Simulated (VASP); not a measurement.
# Te (P3_121) in VASP: elastic constants with PBEsol

Aim: the elastic constants of Te with PBEsol.

All numbers are computed with VASP 6.6.1; they aren't measurements. Logs are shortened: lines on timing, memory, paths and dates and some standing lists are left out, and cuts for length are marked.

## (1) The cell of the first run

The structure is trigonal, space group P3_121 (No. 152). The conventional cell has a = 4.454 Å, b = 4.454 Å, c = 5.924 Å, α = 90.00°, β = 90.00°, γ = 120.00°. Within 3.8 Å of Te (site symmetry 2) lie 6 Te at 2.86 to 3.47 Å.

## (2) Elastic constants, PBEsol

The input, INCAR:

```
PREC     = Accurate       # precision mode
ENCUT    = 600            # plane-wave cutoff, eV
EDIFF    = 1E-8           # SCF threshold, eV
ISMEAR   = 0              # smearing method
SIGMA    = 0.01           # smearing width, eV
LREAL    = F              # projectors in reciprocal space
LASPH    = T              # aspherical terms in the spheres
NELM     = 100            # most SCF steps
ALGO     = Normal         # electronic algorithm
ISIF     = 3              # what is computed and relaxed
LWAVE    = F              # write WAVECAR
LCHARG   = T              # write CHGCAR
GGA      = PS             # functional
IBRION   = 6              # ionic algorithm
NFREE    = 2            
POTIM    = 0.015          # step
NSW      = 1              # ionic steps
```

The input, KPOINTS:

```
Automatic mesh
0
Gamma
  5 5 4
```

The input, POSCAR:

```
Te
1.0
    4.4540000000      0.0000000000      0.0000000000
   -2.2270000000      3.8572771485      0.0000000000
    0.0000000000      0.0000000000      5.9240000000
Te
3
Direct
    0.7310000000      0.7310000000      0.0000000000
    0.0000000000      0.2690000000      0.6666666667
    0.2690000000      0.0000000000      0.3333333333
```

Potentials or basis: VASP PAW PBE potentials, release 64 (Te).

The run is started by

```
$ cat potpaw_PBE.64/Te/POTCAR > POTCAR
$ mpirun -np 1 vasp_std > vasp.out
```

OUTCAR:

```text
PREC = Accurate
   ENCUT = 600
   EDIFF = 1E-8
   ISMEAR = 0
   LREAL = F
   LASPH = T
   NELM = 100
   ISIF = 3
   GGA = PS
   IBRION = 6
   NFREE = 2
   POTIM = 0.015
   NSW = 1

 ion  position               nearest neighbor table
   1  0.731  0.731  0.000-   3 2.86   2 2.86   3 3.47   2 3.47   2 3.47   3 3.47
   2  0.000  0.269  0.667-   1 2.86   3 2.86   1 3.47   1 3.47   3 3.47   3 3.47
   3  0.269  0.000  0.333-   1 2.86   2 2.86   1 3.47   1 3.47   2 3.47   2 3.47

  LATTYP: Found a hexagonal cell.
 ALAT       =     4.4540000000
 C/A-ratio  =     1.3300404131

  Lattice vectors:

 A1 = (   4.4540000000,   0.0000000000,   0.0000000000)
 A2 = (  -2.2270000000,   3.8572771485,   0.0000000000)
 A3 = (   0.0000000000,   0.0000000000,   5.9240000000)

Analysis of symmetry for initial positions (statically):
=====================================================================
 Subroutine PRICEL returns:
 Original cell was already a primitive cell.

 Routine SETGRP: Setting up the symmetry group for a
 hexagonal supercell.

 Subroutine GETGRP returns: Found  6 space group operations
 (whereof  2 operations were pure point group operations)
 out of a pool of 24 trial point group operations.

The static configuration has the point symmetry C_2 .
 The point group associated with its full space group is D_3 .

Analysis of symmetry for dynamics (positions and initial velocities):
=====================================================================
 Subroutine PRICEL returns:
 Original cell was already a primitive cell.

 Routine SETGRP: Setting up the symmetry group for a
 hexagonal supercell.

 Subroutine GETGRP returns: Found  6 space group operations
 (whereof  2 operations were pure point group operations)
 out of a pool of 24 trial point group operations.
[... 725 lines left out ...]
      6       2.4282      2.00000
      7       2.4976      2.00000
      8       3.6186      2.00000
      9       3.6785      2.00000
     10       7.8537      0.00000
     11       8.1913      0.00000
     12       9.2790      0.00000
     13       9.7305      0.00000

 [... further k-points ...]

------------------------ aborting loop because EDIFF is reached ----------------------------------------

  FORCE on cell =-STRESS in cart. coord.  units (eV):
  Direction    XX          YY          ZZ          XY          YZ          ZX
  --------------------------------------------------------------------------------------
  -------------------------------------------------------------------------------------
  Total       -0.6427294     -0.5679638     -0.3938313     -0.0210335     -0.0833700     -0.0474007
  in kB      -10.1179521     -8.9409798     -6.1997575     -0.3311132     -1.3124248     -0.7461898
  external PRESSURE =      -8.4195631 kB  Pullay stress =       0.0000000 kB
[... 18 lines left out ...]
  FREE ENERGIE OF THE ION-ELECTRON SYSTEM (eV)
  ---------------------------------------------------
  free  energy   TOTEN  =       -10.5404061798 eV

  energy  without entropy=      -10.5404061798  energy(sigma->0) =      -10.54040618

 INTERNAL STRAIN TENSORS FROM STRAINED CELLS
 ============================================

 INTERNAL STRAIN TENSOR FOR ION    1 for displacements in x,y,z  (eV/Angst):
          X           Y           Z          XY          YZ          ZX
  --------------------------------------------------------------------------------
  x     3.74889     1.13574     3.06139     2.32413     1.68078     2.91506
  y     1.95694     6.49881     5.30249     1.28949    -2.92432     1.68432
  z     2.48038    -2.47813    -0.00000     1.42316     5.53719     3.25021

 INTERNAL STRAIN TENSORS FROM DISPLACED ATOMS
 ============================================

 INTERNAL STRAIN TENSOR FOR ION    1 for displacements in x,y,z  (eV/Angst):
          X           Y           Z          XY          YZ          ZX
  --------------------------------------------------------------------------------
  x     3.69417     1.12514     3.06125     2.22771     1.68726     2.92465
  y     1.94594     6.40136     5.30224     1.28782    -2.92465     1.68983
  z     2.47618    -2.47618     0.00000     1.42963     5.53785     3.19728

 INTERNAL STRAIN TENSOR FOR ION    3 for displacements in x,y,z  (eV/Angst):
          X           Y           Z          XY          YZ          ZX
  --------------------------------------------------------------------------------
  x    -7.39330    -2.24532    -6.12250    -0.00000    -3.37838    -0.00000
  y     0.00000     0.00000     0.00000    -2.57069    -0.00000    -3.37581
  z     0.00000     0.00000     0.00000    -2.85925     0.00000    -6.39456

 Eigenvectors and eigenvalues of the dynamical matrix
 ----------------------------------------------------

   1 f  =    4.094976 THz    25.729492 2PiTHz  136.593690 cm-1    16.935452 meV
             X         Y         Z           dx          dy          dz
      1.627937  2.819670  0.000000     0.071580   -0.192495    0.588040
     -0.599063  1.037608  3.949333     0.130855    0.158261   -0.715191
      1.198126  0.000000  1.974667    -0.202546    0.034216    0.127152
[... 43 lines left out ...]
   9 f/i=    0.000846 THz     0.005319 2PiTHz    0.028236 cm-1     0.003501 meV
             X         Y         Z           dx          dy          dz
      1.627937  2.819670  0.000000    -0.576594   -0.030947    0.000035
     -0.599063  1.037608  3.949333    -0.576611   -0.031264   -0.000037
      1.198126  0.000000  1.974667    -0.576328   -0.031120    0.000002

--------------------------------------------------------------------------------------------------------

 ELASTIC MODULI CONTR FROM IONIC RELAXATION (kBar)
 Direction    XX          YY          ZZ          XY          YZ          ZX
 --------------------------------------------------------------------------------
 XX        -255.4534    -91.7547   -220.5484      0.0000   -118.3174      0.0000
 YY         -91.7547   -255.4534   -220.5484     -0.0000    118.3174      0.0000
 ZZ        -220.5484   -220.5484   -280.1871      0.0000     -0.0000     -0.0000
 XY           0.0000     -0.0000     -0.0000    -81.8494      0.0000   -118.3174
 YZ        -118.3174    118.3174     -0.0000      0.0000   -192.1486      0.0000
 ZX           0.0000      0.0000      0.0000   -118.3174      0.0000   -192.1487
 --------------------------------------------------------------------------------

 TOTAL ELASTIC MODULI (kBar)
 Direction    XX          YY          ZZ          XY          YZ          ZX
 --------------------------------------------------------------------------------
 XX         342.7787     91.0023    242.1345      0.0000    118.8068      0.0000
 YY          91.0023    342.7787    242.1345     -0.0000   -118.8068      0.0000
 ZZ         242.1345    242.1345    698.2946      0.0000     -0.0000     -0.0000
 XY           0.0000     -0.0000     -0.0000    125.8882      0.0000    118.8068
 YZ         118.8068   -118.8068     -0.0000      0.0000    326.3978      0.0000
 ZX           0.0000      0.0000      0.0000    118.8068      0.0000    326.3977
 --------------------------------------------------------------------------------
```

OSZICAR:

```text
N       E                     dE             d eps       ncg     rms          rms(c)
DAV:   1     0.834847949318E+02    0.83485E+02   -0.70978E+03   442   0.124E+03
DAV:   2    -0.435177102339E+01   -0.87837E+02   -0.84484E+02   605   0.160E+02
DAV:   3    -0.104618788664E+02   -0.61101E+01   -0.60592E+01   542   0.487E+01
[... 210 lines left out ...]
DAV:   4    -0.105404066587E+02    0.44494E-05   -0.23341E-05  1646   0.331E-02    0.517E-02
DAV:   5    -0.105404062562E+02    0.40257E-06   -0.34989E-06  1506   0.139E-02    0.976E-03
DAV:   6    -0.105404061835E+02    0.72654E-07   -0.49036E-07  1511   0.494E-03    0.366E-03
DAV:   7    -0.105404061810E+02    0.24761E-08   -0.12715E-07  1516   0.209E-03    0.143E-03
DAV:   8    -0.105404061798E+02    0.11999E-08   -0.11998E-08   723   0.834E-04
  17 F= -.10540406E+02 E0= -.10540406E+02  d E =-.297546E-28
```

stdout:

```text
POSCAR found type information on POSCAR Te
 POSCAR found :  1 types and       3 ions
 scaLAPACK will be used
 -----------------------------------------------------------------------------
|                                                                             |
|                                                                             |
|     You enforced a specific xc type in the INCAR file but a different       |
|     I HOPE YOU KNOW WHAT YOU ARE DOING!                                     |
[... 32 lines left out ...]
 Finite differences progress:
 bond charge predicted
 Finite differences progress:
 bond charge predicted
 Finite differences progress:
 bond charge predicted
 Finite differences progress:
 bond charge predicted
 Finite differences progress:
 bond charge predicted
 Finite differences progress:
 bond charge predicted
 Finite differences progress:
```

Run time: 20 min. Hardware: 1 thread of Oxide Virtual Turin-like, shared host; peak memory 0.3 GiB.

What came out:

```
Voigt bulk modulus            : 27 GPa
Highest phonon frequency at Γ : 137 cm⁻¹
```

Phonon frequencies in cm⁻¹ (negative: imaginary):
| q point | frequencies |
| --- | --- |
| (0.000, 0.000, 0.000) | 0 0 0 84 85 85 116 137 137 |

Elastic tensor in Voigt notation (GPa, in the Cartesian axes of the cell as first typed):
```
 33   8  23  12   0   0
  8  33  23 -12   0   0
 23  23  69   0   0   0
 12 -12   0  33   0   0
  0   0   0   0  33  12
  0   0   0   0  12  13
```

Clamped-ion elastic tensor (GPa):
```
 59  17  45  24   0   0
 17  59  45 -24   0   0
 45  45  97   0   0   0
 24 -24   0  52   0   0
  0   0   0   0  52  24
  0   0   0   0  24  21
```

Note on the elastic constants: the cell is under a tension of 0.85 GPa (a pressure of −0.85 GPa), the mean of the first three numbers on the first "in kB" line of OUTCAR. That line isn't among those quoted here. By convention, VASP's IBRION = 6 tables give the curvature of the energy in logarithmic strain, while the moduli and stability follow from the slopes of stress against strain. In a stressed cell the two differ by the pressure in the nine constants of the upper-left block (C11, C12, …, C33). So 0.85 GPa was taken from those nine, and the others, such as C44, are unchanged. That makes C11 33 GPa in place of 34, and the Voigt bulk modulus 27 GPa in place of 28. The table in the OUTCAR excerpt is as VASP printed it.

Caveat: the PAW data sets were made with another functional, which shifts forces and pressure a little; spin-orbit coupling is left out, which moves the levels of the heavy elements.
